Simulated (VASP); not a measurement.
Here is a VASP 6.6.1 calculation.

The input POSCAR:

```
NbP
1.0
   -1.6711720228      1.6711720228      5.7342557617
    1.6711720228     -1.6711720228      5.7342557617
    1.6711720228      1.6711720228     -5.7342557617
Nb P
2 2
Direct
    0.4998375995      0.4998375995      0.0000000000
    0.2498375995      0.7498375995      0.5000000000
    0.0827909705      0.0827909705      0.0000000000
    0.8327909705      0.3327909705      0.5000000000
```

File INCAR.step1:

```
SYSTEM = NbP
  PREC = Accurate
  ENCUT = 520
  ISMEAR = 0
  SIGMA = 0.05
  LREAL = .False.
  LASPH = .True.
  NELM = 80
  NBANDS = 26
  GGA = PE
  ALGO = Normal
  EDIFF = 1E-4
  LWAVE = .True.
  LCHARG = .False.
```

Contents of INCAR.step2:

```
SYSTEM = NbP
  PREC = Accurate
  ENCUT = 520
  EDIFF = 1E-6
  ISMEAR = 0
  SIGMA = 0.05
  LREAL = .False.
  LASPH = .True.
  NELM = 80
  ALGO = Normal
  ISIF = 2
  LWAVE = .False.
  LCHARG = .False.
  METAGGA = R2SCAN
  LMIXTAU = .True.
  NBANDS = 26
  ISTART = 1
```

KPOINTS

```
regular mesh
0
Gamma
  14 14 14
  0 0 0
```

Potentials or basis: VASP PAW PBE potentials, release 64 (Nb_sv, P).

Run with:

```sh
$ cat potpaw_PBE.64/Nb_sv/POTCAR potpaw_PBE.64/P/POTCAR > POTCAR
$ cp INCAR.step1 INCAR
$ mpirun -np 1 vasp_std > vasp.out
$ cp INCAR.step2 INCAR
$ mpirun -np 1 vasp_std > vasp.out
```

Q: Predict the pressure.

A: -1.0 GPa.

Q: Predict the band gap on the k mesh.

A: Zero (bands 18 and 19 overlap by 0.16 eV).

Stress tensor (GPa, compression positive):
```
-1.02  0.00  0.00
 0.00 -1.02  0.00
 0.00  0.00 -0.95
```

Caveat: the PAW data sets were made with another functional, which shifts forces and pressure a little.

Timing: the r2SCAN single point behind this (4 atoms in its input) took 56 min of wall time on one MPI rank of Intel Xeon 8259CL. The host was shared, so the time is rough.
